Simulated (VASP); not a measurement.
Be:

```
Be
1.0
     2.26460    0.00000    0.00000
    -1.13230    1.96120    0.00000
     0.00000    0.00000    3.56126
Be
2
Cartesian
  0.0000 1.3075 0.8903
  1.1323 0.6537 2.6709
```

Base run:

```yaml
Program: VASP 6.6.1
Functional: r2SCAN
Potentials_or_basis: VASP PAW PBE potentials, release 64 (Be)
Cutoff: 520 eV
k_mesh: 16 × 16 × 9
Occupations: fermi-dirac, width 1 eV
Spin: no spin polarisation
```

Its results: band gap on the k mesh zero (bands 2 and 3 overlap by 1.70 eV); pressure 5.8 GPa.

Question: The run is repeated on the same cell with these changes: occupations from fermi-dirac, width 1 eV to methfessel-paxton, width 0.3 eV. What comes out?

Answer: Band gap on the k mesh zero (bands 2 and 3 overlap by 1.70 eV); pressure 0.2 GPa.

Caveats: the PAW data sets were made with another functional, which shifts forces and pressure a little; the cell stands under pressure (at least some runs); so wide a smearing shifts energies and pressures (at least some runs).

Cost: of two timed runs behind this (r2SCAN single point; inputs of 2 atoms), the shorter took 26 s of wall time and the longer 54 s, on one MPI rank of Intel Xeon 8481C or Intel Xeon Platinum 8488C (Sapphire Rapids). Launch command: `mpirun -np 1 vasp_std > vasp.out`. The hosts were shared with other jobs.
